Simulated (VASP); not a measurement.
Crystal: B3P2.

```
B P
1.0
     2.71428    1.56709    2.17859
    -2.71428    1.56709    2.17859
     0.00000   -3.13418    2.17859
B P
3 2
Cartesian
  0.6786 -1.1753 3.2679
  0.6786 1.1753 3.2679
  -1.3571 0.0000 3.2679
  0.0000 0.0000 1.6339
  0.0000 0.0000 4.9018
```

The cell was generated, and may not be a known phase.

- Program: VASP 6.6.1
- Task: relaxation of cell and atoms
- Functional: PBE
- Potentials or basis: VASP PAW PBE potentials, release 64 (B, P)
- Cutoff: 500 eV
- k mesh: 4 × 4 × 4
- Occupations: gaussian, width 0.2 eV
- Spin: no spin polarisation

At the start: pressure -11.4 GPa; volume 11.12 Å³/atom.

Question: How do energy, volume and symmetry change on relaxing?

Answer: Over 9 steps the energy falls by 104.7 meV/atom and the volume is 10.33 Å³/atom (-7.1 %); space group R32 (No. 155, to 0.1 Å) before and after.

Step by step:
```tsv
step	energy change (eV)	largest force (eV/Å)	pressure (GPa)	volume (Å³)
1	0.0000	0.3305	-11.40	55.60
2	-0.4177	0.2852	5.91	49.40
3	-0.4188	0.2700	4.94	49.65
4	-0.5022	0.2491	2.73	50.46
5	-0.5025	0.2222	2.81	50.41
6	-0.5143	0.2387	-1.02	51.70
7	-0.5146	0.2368	-0.58	51.54
8	-0.5201	0.1370	-0.32	51.59
9	-0.5234	0.0555	0.06	51.67
```

Final structure:
```
B P
1.0
     2.54794    1.47106    2.29774
    -2.54794    1.47106    2.29774
     0.00000   -2.94211    2.29774
B P
3 2
Cartesian
  0.6522 -1.1296 3.4466
  0.6522 1.1296 3.4466
  -1.3043 0.0000 3.4466
  0.0000 0.0000 1.7734
  0.0000 0.0000 5.1199
```

Caveat: the k points lie up to 0.42 Å⁻¹ apart in the final cell, too coarse for converged energies and pressures of a metal; an odd number of electrons without spin polarisation forces a metal; a magnetic or distorted state may lie lower; the relaxation stopped at a loose force limit of 0.08 eV/Å, so its end isn't a converged minimum.

Run time: the PBE cell relaxation behind this (5 atoms in its input) needed 65 s (wall time) on one MPI rank of Intel Xeon (Emerald Rapids). Launch command: `mpirun -np 1 vasp_std > vasp.out`. The host was shared with other jobs, which can slow a run.
